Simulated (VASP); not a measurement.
# SnTeSe (P-6m2) in VASP: single point with PBE

Aim: the single point of SnTeSe with PBE.

All numbers are computed with VASP 6.6.1; they aren't measurements. Logs are shortened: lines on timing, memory, paths and dates and some standing lists are left out, and cuts for length are marked.

### 1 The cell of the first run

Symmetry: P-6m2, No. 187, hexagonal system. Conventional cell: a = 4.851 Å, b = 4.851 Å, c = 4.788 Å, α = 90.00°, β = 90.00°, γ = 120.00°. Within 4.9 Å of Sn (site symmetry -6m2) lie 6 Te at 3.68 Å and 6 Se at 3.68 Å and 8 Sn at 4.79 to 4.85 Å. Within 3.7 Å of Te (site symmetry -6m2) lie 3 Se at 2.80 Å and 6 Sn at 3.68 Å. Se (site symmetry -6m2) has 3 Te at 2.80 Å and 6 Sn at 3.68 Å within 3.7 Å.

The cell was generated, and may not be a known phase.

### 2 Single point, PBE

Contents of INCAR:

```
  ALGO = Normal
  EDIFF = 1E-6
  ENCUT = 500
  GGA = PE
  GGA_COMPAT = False
  ISIF = 2
  ISMEAR = 0
  LASPH = True
  LCHARG = False
  LREAL = False
  LWAVE = False
  NBANDS = 20
  NELM = 120
  PREC = Accurate
  SIGMA = 0.1
```

Contents of KPOINTS:

```
k-points
0
Gamma
  6 6 4
```

Contents of POSCAR:

```
SnTeSe
1.0
    4.8508529200      0.0000000000      0.0000000000
   -2.4254264600      4.2009618500      0.0000000000
    0.0000000000      0.0000000000      4.7878993600
Sn Te Se
1 1 1
Direct
    0.0000000000      0.0000000000      0.0000000000
    0.6666666700      0.3333333300      0.5000000000
    0.3333333300      0.6666666700      0.5000000000
```

Potentials or basis: VASP PAW PBE potentials, release 64 (Sn_d, Te, Se).

Run with:

```bash
$ cat potpaw_PBE.64/Sn_d/POTCAR potpaw_PBE.64/Te/POTCAR potpaw_PBE.64/Se/POTCAR > POTCAR
$ mpirun -np 1 vasp_std > vasp.out
```

OUTCAR:

```text
EDIFF = 1E-6
   ENCUT = 500
   GGA = PE
   ISIF = 2
   ISMEAR = 0
   LASPH = True
   LREAL = False
   NELM = 120
   PREC = Accurate

 ion  position               nearest neighbor table
   1  0.000  0.000  0.000-   2 3.68   2 3.68   2 3.68   2 3.68   2 3.68   2 3.68
   2  0.667  0.333  0.500-   3 2.80   3 2.80   3 2.80   1 3.68   1 3.68   1 3.68   1 3.68   1 3.68
                             1 3.68
   3  0.333  0.667  0.500-   2 2.80   2 2.80   2 2.80

  LATTYP: Found a hexagonal cell.
 ALAT       =     4.8508529200
 C/A-ratio  =     0.9870221668

  Lattice vectors:

 A1 = (   4.8508529200,   0.0000000000,   0.0000000000)
 A2 = (  -2.4254264600,   4.2009618500,   0.0000000000)
 A3 = (   0.0000000000,   0.0000000000,   4.7878993600)

Analysis of symmetry for initial positions (statically):
=====================================================================
 Subroutine PRICEL returns:
 Original cell was already a primitive cell.

 Routine SETGRP: Setting up the symmetry group for a
 hexagonal supercell.

 Subroutine GETGRP returns: Found 12 space group operations
 (whereof 12 operations were pure point group operations)
 out of a pool of 24 trial point group operations.

The static configuration has the point symmetry D_3h.

Analysis of symmetry for dynamics (positions and initial velocities):
=====================================================================
 Subroutine PRICEL returns:
 Original cell was already a primitive cell.

 Routine SETGRP: Setting up the symmetry group for a
 hexagonal supercell.

 Subroutine GETGRP returns: Found 12 space group operations
 (whereof 12 operations were pure point group operations)
 out of a pool of 24 trial point group operations.

The dynamic configuration has the point symmetry D_3h.

 Subroutine INISYM returns: Found 12 space group operations
 (whereof 12 operations are pure point group operations),
 and found     1 'primitive' translations

----------------------------------------------------------------------------------------

                                     Primitive cell

  volume of cell :      97.5690

  direct lattice vectors                    reciprocal lattice vectors
     4.850852920  0.000000000  0.000000000     0.206149314  0.119020362  0.000000000
    -2.425426460  4.200961850  0.000000000     0.000000000  0.238040724  0.000000000
     0.000000000  0.000000000  4.787899360     0.000000000  0.000000000  0.208859862

  length of vectors
     4.850852920  4.850852912  4.787899360     0.238040724  0.238040724  0.208859862

  position of ions in fractional coordinates (direct lattice)
     0.000000000  0.000000000  0.000000000
     0.666666670  0.333333330  0.500000000
     0.333333330  0.666666670  0.500000000

  ion indices of the primitive-cell ions
   primitive index   ion index
                 1           1
                 2           2
                 3           3

----------------------------------------------------------------------------------------

 KPOINTS: k-points

Automatic generation of k-mesh.
 Grid dimensions read from file:
 generate k-points for:    6    6    4

 Generating k-lattice:

  Cartesian coordinates                     Fractional coordinates (reciprocal lattice)
     0.034358219  0.019836727  0.000000000     0.166666667  0.000000000  0.000000000
     0.000000000  0.039673454  0.000000000     0.000000000  0.166666667  0.000000000
     0.000000000  0.000000000  0.052214966     0.000000000  0.000000000  0.250000000

  Length of vectors
     0.039673454  0.039673454  0.052214966

  Shift w.r.t. Gamma in fractional coordinates (k-lattice)
     0.000000000  0.000000000  0.000000000

 Subroutine IBZKPT returns following result:
 ===========================================

 Found     21 irreducible k-points:

 Following reciprocal coordinates:
            Coordinates               Weight
  0.000000  0.000000  0.000000      1.000000
  0.166667  0.000000  0.000000      6.000000
  0.333333  0.000000  0.000000      6.000000
  0.500000  0.000000  0.000000      3.000000
  0.166667  0.166667  0.000000      6.000000
  0.333333  0.166667  0.000000     12.000000
[... 13 lines left out ...]
  0.333333  0.166667  0.500000     12.000000
  0.333333  0.333333  0.500000      2.000000
   k-points           NKPTS =     21   k-points in BZ     NKDIM =     21   number of bands    NBANDS=     20
   number of dos      NEDOS =    301   number of ions     NIONS =      3
   total plane-waves  NPLWV =  46656
   dimension x,y,z NGX =    36 NGY =   36 NGZ =   36
   dimension x,y,z NGXF=    72 NGYF=   72 NGZF=   72
   ions per type =               1   1   1
   NGX,Y,Z   is equivalent  to a cutoff of  12.34, 12.34, 12.50 a.u.
   NGXF,Y,Z  is equivalent  to a cutoff of  24.68, 24.68, 25.00 a.u.
 SYSTEM =  unknown system
   PREC   = accura    normal or accurate (medium, high low for compatibility)
   ISTART =      0    job   : 0-new  1-cont  2-samecut
   ICHARG =      2    charge: 1-file 2-atom 10-const
   ISPIN  =      1    spin polarized calculation?
   LNONCOLLINEAR =      F non collinear calculations
   LSORBIT =      F    spin-orbit coupling
   LASPH  =      T    aspherical Exc in radial PAW
   ENCUT  =  500.0 eV  36.75 Ry    6.06 a.u.   8.84  8.84  8.73*2*pi/ulx,y,z
   NELM   =    120;   NELMIN=  2; NELMDL= -5     # of ELM steps
   EDIFF  = 0.1E-05   stopping-criterion for ELM
   LREAL  =      F    real-space projection
   EDIFFG = 0.1E-04   stopping-criterion for IOM
   NSW    =      0    number of steps for IOM
   IBRION =     -1    ionic relax: 0-MD 1-quasi-New 2-CG
   NFREE  =      0    steps in history (QN), initial steepest desc. (CG)
   ISIF   =      2    stress and relaxation
   ISYM   =      2    0-nonsym 1-usesym 2-fastsym
   POTIM  = 0.5000    time-step for ionic-motion
   TEBEG  =    0.0;   TEEND  =   0.0 temperature during run
   PSTRESS=    0.0 pullay stress
   NELECT =      26.0000    total number of electrons
   NUPDOWN=      -1.0000    fix difference up-down
   EMIN   =  10.00;   EMAX   =-10.00  energy-range for DOS
   EFERMI =   0.00;   METHOD = LEGACY
   ISMEAR =     0;   SIGMA  =   0.10  broadening in eV -4-tet -1-fermi 0-gaus
   EFERMI_NEDOS =   21; number of points for ismear=-14 and -15
   IALGO  =     38    algorithm
   IMIX   =      4    mixing-type and parameters
     AMIX     =   0.40;   BMIX     =  1.00
     AMIX_MAG =   1.60;   BMIX_MAG =  1.00
  volume/ion in A,a.u.               =      32.52       219.48
  Fermi-wavevector in a.u.,A,eV,Ry     =   1.053486  1.990799 15.100184  1.109832
  Thomas-Fermi vector in A             =   2.188609
   LORBIT       =      0    0 simple, 1 ext, 2 COOP (PROOUT), +10 PAW based schemes
   GGA     = PE    functional components
   LHFCALC =     F    Hartree Fock is set to
   AEXX    =    0.0000 exact exchange contribution
   IVDW    =     0    specifies the selected vdW correction
   LEPSILON=     F    determine dielectric tensor
   LRPA    =     F    only Hartree local field effects (RPA)
 non-spin polarized calculation
 Gauss-broadening in eV      SIGMA  =   0.10
  energy-cutoff  :      500.00
  volume of cell :       97.57
 maximum number of plane-waves:      2493
 NGX is ok and might be reduce to    36

 number of electron      25.9999993 magnetization

 Free energy of the ion-electron system (eV)
  ---------------------------------------------------
  ext. energy  EPLUGINS =         0.00000000
  ---------------------------------------------------
  free energy    TOTEN  =        -9.39733701 eV

  energy without entropy =       -9.39072179  energy(sigma->0) =       -9.39402940

 E-fermi :   4.9897     XC(G=0):  -9.0348

 val. band max:        4.9050773311   @ k =   0.3333   0.0000   0.2500
 cond. band min:       5.0227512384   @ k =   0.1667   0.0000   0.0000
 fundamental gap:      0.1176739073
 Fermi energy:         4.9897185940

 k-point     1 :       0.0000    0.0000    0.0000
  band No.  band energies     occupation
      1     -17.2925      2.00000
      2     -17.2925      2.00000
      3     -17.2485      2.00000
      4     -17.2485      2.00000
      5     -17.2389      2.00000
      6      -9.2328      2.00000
[... 12 lines left out ...]
     19      12.3711      0.00000
     20      12.3727      0.00000

 k-point     2 :       0.1667    0.0000    0.0000
  band No.  band energies     occupation
      1     -17.2925      2.00000
      2     -17.2918      2.00000
      3     -17.2488      2.00000
      4     -17.2486      2.00000
      5     -17.2386      2.00000
      6      -9.0748      2.00000
[... 12 lines left out ...]
     19      11.6472      0.00000
     20      11.6681      0.00000

 k-point     3 :       0.3333    0.0000    0.0000
  band No.  band energies     occupation
      1     -17.2926      2.00000
      2     -17.2906      2.00000
      3     -17.2494      2.00000
      4     -17.2487      2.00000
      5     -17.2380      2.00000
      6      -8.6630      2.00000
[... 12 lines left out ...]
     19      11.0707      0.00000
     20      11.4949      0.00000

 k-point     4 :       0.5000    0.0000    0.0000
  band No.  band energies     occupation
      1     -17.2926      2.00000
      2     -17.2900      2.00000
      3     -17.2497      2.00000
      4     -17.2488      2.00000
      5     -17.2377      2.00000
      6      -8.3543      2.00000
[... 12 lines left out ...]
     19      10.8677      0.00000
     20      11.4273      0.00000

 k-point     5 :       0.1667    0.1667    0.0000
  band No.  band energies     occupation
      1     -17.2924      2.00000
      2     -17.2911      2.00000
      3     -17.2492      2.00000
      4     -17.2487      2.00000
      5     -17.2381      2.00000
      6      -8.7846      2.00000
[... 12 lines left out ...]
     19      11.4376      0.00000
     20      12.0301      0.00000
[... 284 lines left out ...]
      6      -8.2829      2.00000
[... 12 lines left out ...]
     19      13.1223      0.00000
     20      13.1637      0.00000

 k-point    19 :       0.1667    0.1667    0.5000
  band No.  band energies     occupation
      1     -17.2922      2.00000
      2     -17.2909      2.00000
      3     -17.2506      2.00000
      4     -17.2498      2.00000
      5     -17.2351      2.00000
      6      -8.6818      2.00000
[... 12 lines left out ...]
     19      12.6403      0.00000
     20      12.6919      0.00000

 k-point    20 :       0.3333    0.1667    0.5000
  band No.  band energies     occupation
      1     -17.2919      2.00000
      2     -17.2903      2.00000
      3     -17.2511      2.00000
      4     -17.2501      2.00000
      5     -17.2347      2.00000
      6      -8.2904      2.00000
[... 12 lines left out ...]
     19      12.4842      0.00000
     20      13.3832      0.00000

 k-point    21 :       0.3333    0.3333    0.5000
  band No.  band energies     occupation
      1     -17.2910      2.00000
      2     -17.2909      2.00000
      3     -17.2508      2.00000
      4     -17.2507      2.00000
      5     -17.2345      2.00000
      6      -8.1083      2.00000
[... 12 lines left out ...]
     19      13.1953      0.00000
     20      13.6103      0.00000

------------------------ aborting loop because EDIFF is reached ----------------------------------------

  FORCE on cell =-STRESS in cart. coord.  units (eV):
  Direction    XX          YY          ZZ          XY          YZ          ZX
  --------------------------------------------------------------------------------------
  -------------------------------------------------------------------------------------
  Total        1.6484980      1.6484980     -4.2367265      0.0000000     -0.0000000      0.0000000
  in kB       27.0699305     27.0699304    -69.5711459      0.0000000     -0.0000000      0.0000000
  external PRESSURE =      -5.1437617 kB  Pullay stress =       0.0000000 kB

 VOLUME and BASIS-vectors are now :
 -----------------------------------------------------------------------------
  energy-cutoff  :      500.00
  volume of cell :       97.57
      direct lattice vectors                 reciprocal lattice vectors
     4.850852920  0.000000000  0.000000000     0.206149314  0.119020362  0.000000000
    -2.425426460  4.200961850  0.000000000     0.000000000  0.238040724  0.000000000
     0.000000000  0.000000000  4.787899360     0.000000000  0.000000000  0.208859862

 POSITION                                       TOTAL-FORCE (eV/Angst)
 -----------------------------------------------------------------------------------
      0.00000      0.00000      0.00000        -0.000000     -0.000000      0.000000
      2.42543      1.40032      2.39395         0.000000      0.000000      0.000000
     -0.00000      2.80064      2.39395        -0.000000      0.000000      0.000000
 -----------------------------------------------------------------------------------
    total drift:                                0.000002     -0.000001      0.000000

  FREE ENERGIE OF THE ION-ELECTRON SYSTEM (eV)
  ---------------------------------------------------
  free  energy   TOTEN  =        -9.3973370068 eV

  energy  without entropy=       -9.3907217926  energy(sigma->0) =       -9.39402940
```

Wall time 18 s (1 thread of Intel Xeon 8481C, shared host); peak memory 0.22 GiB.

Results:

* Free energy: -9.3973 eV
* Pressure: -0.5 GPa
* Band gap on the k mesh: zero (bands 13 and 14 overlap by 0.96 eV)

Levels at points of the mesh, in eV from the Fermi level:
```tsv
k point	band 11	band 12	band 13	band 14	band 15	band 16
(0.00, 0.00, 0.00)	-3.90	-1.31	-1.31	0.39	2.89	3.12
(0.50, 0.00, 0.00)	-2.30	-1.59	-0.50	1.26	1.27	1.27
(0.00, 0.00, 0.50)	-2.08	-0.33	-0.33	-0.19	0.09	0.97
(0.50, 0.00, 0.50)	-3.88	-1.70	0.16	0.90	2.01	2.36
```

Caveat: the stress differs along the axes, from -7 to 3 GPa; spin-orbit coupling is left out, which moves the levels of the heavy elements.

The gap in the log of VASP goes by the Fermi energy; the results here count the filled bands.